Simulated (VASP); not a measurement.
Input of a VASP 6.6.1 run:

Contents of INCAR:

```
ALGO = Normal ; EDIFF = 1E-7
ENCUT = 520 ; GGA = PE
ISIF = 2 ; ISMEAR = -1
LASPH = T ; LCHARG = T
LELF = T ; LREAL = F
LVHAR = T ; LWAVE = F
NBANDS = 56 ; NELM = 60
PREC = Accurate ; SIGMA = 0.05
```

Contents of KPOINTS:

```
k-points
0
Gamma
  4 5 4
```

POSCAR

```
HfO2
1.0
    5.2194633600      0.0000000000      0.0000000000
    0.0000000000      5.0047636900      0.0000000000
    0.0000000000      0.0000000000      5.0326850500
Hf O
4 8
Direct
    0.9670706349      0.7318847254      0.7440529162
    0.5329293651      0.7318847254      0.2440529162
    0.4670706349      0.2681152746      0.7440529162
    0.0329293651      0.2681152746      0.2440529162
    0.6287724248      0.9245970754      0.8758702656
    0.8712275752      0.9245970754      0.3758702656
    0.2369704484      0.5431661782      0.4930768182
    0.2630295516      0.5431661782      0.9930768182
    0.7630295516      0.4568338218      0.9930768182
    0.7369704484      0.4568338218      0.4930768182
    0.1287724248      0.0754029246      0.8758702656
    0.3712275752      0.0754029246      0.3758702656
```

Potentials or basis: VASP PAW PBE potentials, release 64 (Hf_pv, O).

Launch:

```sh
$ cat potpaw_PBE.64/Hf_pv/POTCAR potpaw_PBE.64/O/POTCAR > POTCAR
$ mpirun -np 1 vasp_std > vasp.out
```

(1) Estimate the pressure.

(2) Predict the band gap on the k mesh.

## Answers

(1) 5.5 GPa.

(2) 4.48 eV (least direct gap 4.68 eV).

Caveat: the cell stands under pressure; spin-orbit coupling is left out, which moves the levels of the heavy elements.

Cost: the PBE single point behind this (12 atoms in its input) took 3.3 min (wall time) on one MPI rank of AMD EPYC 7R13 (Zen 3). The host was shared with other jobs, which can slow a run.
